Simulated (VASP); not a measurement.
MgCd4S3:

```
Mg Cd S
1.0
     4.12000    0.00000    0.00000
    -2.06000    3.56802    0.00000
     0.00000    0.00000   12.90000
Mg Cd S
1 4 3
Direct
  0.33333 0.66667 0.25800
  0.00000 0.00000 0.00000
  0.66667 0.33333 0.51500
  0.00000 0.00000 0.77300
  0.33333 0.66667 0.88500
  0.00000 0.00000 0.19200
  0.33333 0.66667 0.45000
  0.66667 0.33333 0.70800
```

```yaml
Program: VASP 6.6.1
Task: relaxation of cell and atoms
Functional: PBE
Potentials_or_basis: VASP PAW PBE potentials, release 64 (Mg, Cd, S)
Cutoff: 600 eV
k_mesh: 5 × 5 × 2
Occupations: gaussian, width 0.2 eV
Spin: no spin polarisation
```

At the start: pressure 6.1 GPa; volume 23.70 Å³/atom.

Where does the relaxation end?

Over 12 steps the energy falls by 83.3 meV/atom and the volume is 25.94 Å³/atom (+9.4 %); space group P3m1 (No. 156, to 0.1 Å) before and after.

The path:
```tsv
step	energy change (eV)	largest force (eV/Å)	pressure (GPa)	volume (Å³)
1	0.0000	1.0274	6.09	189.63
2	-0.4330	0.5316	-1.15	215.44
3	-0.4410	0.5801	-0.44	211.89
4	-0.4884	0.4865	-0.33	210.96
5	-0.5847	0.3817	0.11	208.19
6	-0.5591	0.7528	1.53	202.72
7	-0.6104	0.4754	0.60	205.96
8	-0.6462	0.2470	-0.05	208.44
9	-0.6513	0.2033	-0.38	209.88
10	-0.6601	0.1479	-0.06	208.18
11	-0.6618	0.1368	0.16	207.08
12	-0.6663	0.0579	0.03	207.48
```

Final structure:
```xyz
8
Lattice="4.2007 0.0000 0.0000 -2.1003 3.6379 0.0000 0.0000 0.0000 13.5773" Properties=species:S:1:pos:R:3 pbc="T T T"
Mg    0.0000    2.4253    3.4882
Cd    2.1003    3.6379    0.2361
Cd    2.1003    1.2126    6.8072
Cd    0.0000    0.0000   10.3603
Cd    0.0000    2.4253   12.3135
S     4.2007    0.0000    2.7957
S     0.0000    2.4253    5.9466
S     2.1003    1.2126    9.3882
```

Caveat: the relaxation stopped at a loose force limit of 0.08 eV/Å, so its end isn't a converged minimum.

Timing: the PBE cell relaxation behind this (8 atoms in its input) needed 13 min (wall time) on one MPI rank of virtual AMD Turin. Launch command: `mpirun -np 1 vasp_std > vasp.out`. The host was shared with other jobs.
